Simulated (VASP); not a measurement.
# GaP (R3m) in VASP: relaxation of the atoms with PBE

Aim: the relaxation of the atoms of GaP with PBE.

Everything below comes from runs of VASP 6.6.1. Logs are shortened: lines on timing, memory, paths and dates and some standing lists are left out, and cuts for length are marked.

## (1) The cell of the first run

It takes space group R3m (No. 160, trigonal). Conventional cell: a = 3.881 Å, b = 3.881 Å, c = 9.727 Å, α = 90.00°, β = 90.00°, γ = 120.00°. Within 3.2 Å of Ga (site symmetry 3m) lie 4 P at 2.39 to 2.41 Å. Within 3.2 Å of P (site symmetry 3m) lie 4 Ga at 2.39 to 2.41 Å.

## (2) Relaxation of the atoms, PBE (strained cell)

INCAR

```
PREC = Accurate
ENCUT = 450
EDIFF = 1E-7
ISMEAR = 0
SIGMA = 0.02
LREAL = False
LASPH = True
NELM = 120
ALGO = Normal
ISIF = 2
LWAVE = False
LCHARG = False
GGA = PE
IBRION = 2
NSW = 60
EDIFFG = -0.002
GGA_COMPAT = False
NELMIN = 4
```

KPOINTS

```
Automatic mesh
0
Gamma
  9 9 9
```

POSCAR

```
GaP
1.0
    0.0425494539      2.7867668393      2.7867668393
    2.7867668393      0.0425494539      2.7867668393
    2.7867668393      2.7867668393      0.0425494539
Ga P
1 1
Direct
    0.0008765781      0.0008765781      0.0008765781
    0.2491234219      0.2491234219      0.2491234219
```

Potentials or basis: VASP PAW PBE potentials, release 64 (Ga_d, P).

The run is started by

```bash
> cat potpaw_PBE.64/Ga_d/POTCAR potpaw_PBE.64/P/POTCAR > POTCAR
> mpirun -np 1 vasp_std > vasp.out
```

OUTCAR:

```text
PREC = Accurate
   ENCUT = 450
   EDIFF = 1E-7
   ISMEAR = 0
   LREAL = False
   LASPH = True
   NELM = 120
   ISIF = 2
   GGA = PE
   IBRION = 2
   NSW = 60
   EDIFFG = -0.002
   NELMIN = 4

 ion  position               nearest neighbor table
   1  0.001  0.001  0.001-   2 2.39   2 2.39   2 2.39   2 2.41
   2  0.249  0.249  0.249-   1 2.39   1 2.39   1 2.39   1 2.41

  LATTYP: Found a trigonal (rhomboedric) cell.
 ALAT       =     3.9413131428
 COS(alpha) =     0.5152083403

  Lattice vectors:

 A1 = (   0.0425494539,   2.7867668393,   2.7867668393)
 A2 = (   2.7867668393,   0.0425494539,   2.7867668393)
 A3 = (   2.7867668393,   2.7867668393,   0.0425494539)

Analysis of symmetry for initial positions (statically):
=====================================================================
 Subroutine PRICEL returns:
 Original cell was already a primitive cell.

 Routine SETGRP: Setting up the symmetry group for a
 trigonal (rhombohedral) supercell.

 Subroutine GETGRP returns: Found  6 space group operations
 (whereof  6 operations were pure point group operations)
 out of a pool of 12 trial point group operations.

The static configuration has the point symmetry C_3v.

Analysis of symmetry for dynamics (positions and initial velocities):
=====================================================================
 Subroutine PRICEL returns:
 Original cell was already a primitive cell.

 Routine SETGRP: Setting up the symmetry group for a
 trigonal (rhombohedral) supercell.

 Subroutine GETGRP returns: Found  6 space group operations
 (whereof  6 operations were pure point group operations)
 out of a pool of 12 trial point group operations.

The dynamic configuration has the point symmetry C_3v.

 Subroutine INISYM returns: Found  6 space group operations
 (whereof  6 operations are pure point group operations),
 and found     1 'primitive' translations

----------------------------------------------------------------------------------------

                                     Primitive cell

  volume of cell :      42.2932

  direct lattice vectors                    reciprocal lattice vectors
     0.042549454  2.786766839  2.786766839    -0.183581731  0.180820887  0.180820887
     2.786766839  0.042549454  2.786766839     0.180820887 -0.183581731  0.180820887
[... 149 lines left out ...]
  volume of cell :       42.29
      direct lattice vectors                 reciprocal lattice vectors
     0.042549454  2.786766839  2.786766839    -0.183581731  0.180820887  0.180820887
     2.786766839  0.042549454  2.786766839     0.180820887 -0.183581731  0.180820887
     2.786766839  2.786766839  0.042549454     0.180820887  0.180820887 -0.183581731

 POSITION                                       TOTAL-FORCE (eV/Angst)
 -----------------------------------------------------------------------------------
      0.00492      0.00492      0.00492         0.001424      0.001424      0.001424
      1.39910      1.39910      1.39910        -0.001424     -0.001424     -0.001424
 -----------------------------------------------------------------------------------
    total drift:                                0.000073      0.000073      0.000073

  FREE ENERGIE OF THE ION-ELECTRON SYSTEM (eV)
  ---------------------------------------------------
  free  energy   TOTEN  =        -9.1187207775 eV

  energy  without entropy=       -9.1187207775  energy(sigma->0) =       -9.11872078

--------------------------------------- Ionic step        2  -------------------------------------------

 number of electron      18.0000004 magnetization

 Free energy of the ion-electron system (eV)
  ---------------------------------------------------
  ext. energy  EPLUGINS =         0.00000000
  ---------------------------------------------------
  free energy    TOTEN  =        -9.11872111 eV

  energy without entropy =       -9.11872111  energy(sigma->0) =       -9.11872111

 E-fermi :   4.4193     XC(G=0):  -9.6354

 val. band max:        4.2688754734   @ k =   0.0000   0.0000   0.0000
 cond. band min:       5.6586143712   @ k =   0.0000   0.0000   0.0000
 fundamental gap:      1.3897388978
 Fermi energy:         4.4192674049

 k-point     1 :       0.0000    0.0000    0.0000
  band No.  band energies     occupation
      1     -10.2695      2.00000
      2     -10.2695      2.00000
      3     -10.2681      2.00000
      4     -10.1821      2.00000
      5     -10.1821      2.00000
      6      -7.9556      2.00000
      7       4.1074      2.00000
      8       4.2689      2.00000
      9       4.2689      2.00000
     10       5.6586      0.00000
     11       7.9680      0.00000
     12       8.2031      0.00000
     13       8.2031      0.00000
[... 354 lines left out ...]
  band No.  band energies     occupation
      1     -10.3679      2.00000
      2     -10.2163      2.00000
      3     -10.2133      2.00000
      4     -10.2103      2.00000
      5     -10.1638      2.00000
      6      -5.3742      2.00000
      7      -2.0929      2.00000
      8       1.6498      2.00000
      9       1.8188      2.00000
     10       5.8552      0.00000
     11       6.3094      0.00000
     12      13.9889      0.00000
     13      14.0153      0.00000

 [... further k-points ...]

------------------------ aborting loop because EDIFF is reached ----------------------------------------

  FORCE on cell =-STRESS in cart. coord.  units (eV):
  Direction    XX          YY          ZZ          XY          YZ          ZX
  --------------------------------------------------------------------------------------
  -------------------------------------------------------------------------------------
  Total       -0.2817758     -0.2817758     -0.2817758     -0.2587067     -0.2587067     -0.2587067
  in kB      -10.6744051    -10.6744051    -10.6744051     -9.8004866     -9.8004866     -9.8004866
  external PRESSURE =     -10.6744051 kB  Pullay stress =       0.0000000 kB

 VOLUME and BASIS-vectors are now :
 -----------------------------------------------------------------------------
  energy-cutoff  :      450.00
  volume of cell :       42.29
      direct lattice vectors                 reciprocal lattice vectors
     0.042549454  2.786766839  2.786766839    -0.183581731  0.180820887  0.180820887
     2.786766839  0.042549454  2.786766839     0.180820887 -0.183581731  0.180820887
     2.786766839  2.786766839  0.042549454     0.180820887  0.180820887 -0.183581731

 POSITION                                       TOTAL-FORCE (eV/Angst)
 -----------------------------------------------------------------------------------
      0.00499      0.00499      0.00499         0.000122      0.000122      0.000122
      1.39903      1.39903      1.39903        -0.000122     -0.000122     -0.000122
 -----------------------------------------------------------------------------------
    total drift:                               -0.000065     -0.000065     -0.000065

  FREE ENERGIE OF THE ION-ELECTRON SYSTEM (eV)
  ---------------------------------------------------
  free  energy   TOTEN  =        -9.1187211088 eV

  energy  without entropy=       -9.1187211088  energy(sigma->0) =       -9.11872111

 reached required accuracy - stopping structural energy minimisation
```

It took 77 s on 1 thread of Oxide Virtual Turin-like, shared host; peak memory 0.15 GiB.

Results:

```yaml
Free_energy: -9.1187 eV
Energy_gained_by_relaxing: 0.0 meV/atom
Ionic_steps: 2
Pressure_after_relaxing: -1.1 GPa
Band_gap_on_the_k_mesh: 1.39 eV
```

Final structure:
```yaml
crystal:
  lattice:
    - [0.04255, 2.78677, 2.78677]
    - [2.78677, 0.04255, 2.78677]
    - [2.78677, 2.78677, 0.04255]
  atoms:
    - { symbol: Ga, position: [0.00089, 0.00089, 0.00089] }
    - { symbol: P, position: [0.24911, 0.24911, 0.24911] }
```

Caveat: the cell differs from its parent crystal (strained cell). A k mesh can miss the band edges.
